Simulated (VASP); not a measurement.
A run of VASP 6.6.1 is set up as follows.

INCAR

```
PREC     = Accurate       # precision mode
ENCUT    = 500            # plane-wave cutoff, eV
EDIFF    = 1E-6           # SCF threshold, eV
ISMEAR   = -1             # smearing method
SIGMA    = 0.05           # smearing width, eV
LREAL    = F              # projectors in reciprocal space
LASPH    = T              # aspherical terms in the spheres
NELM     = 120            # most SCF steps
ALGO     = Normal         # electronic algorithm
ISIF     = 2              # what is computed and relaxed
LWAVE    = F              # write WAVECAR
LCHARG   = F              # write CHGCAR
GGA      = PS             # functional
NBANDS   = 14             # bands
GGA_COMPAT= F
```

KPOINTS

```
regular mesh
0
Gamma
  9 9 9
```

The input POSCAR:

```
Bi
1.0
    0.0000000000      2.4670653296      2.4670653296
    2.4670653296      0.0000000000      2.4670653296
    2.4670653296      2.4670653296      0.0000000000
Bi
1
Direct
    0.0000000000      0.0000000000      0.0000000000
```

Potentials or basis: VASP PAW PBE potentials, release 64 (Bi_d).

The run is started by

```console
$ cat potpaw_PBE.64/Bi_d/POTCAR > POTCAR
$ mpirun -np 1 vasp_std > vasp.out
```

Question: Predict the pressure.

Answer: -0.1 GPa.

Question: Predict the band gap on the k mesh.

Answer: Zero (an odd number of electrons rules out a gap without spin polarisation).

Caveat: the PAW data sets were made with another functional, which shifts forces and pressure a little; spin-orbit coupling is left out, which moves the levels of the heavy elements.

Cost: the PBEsol single point behind this took 12 s of wall time on one MPI rank of Intel Xeon (Emerald Rapids). The host was shared with other jobs, which can slow a run.
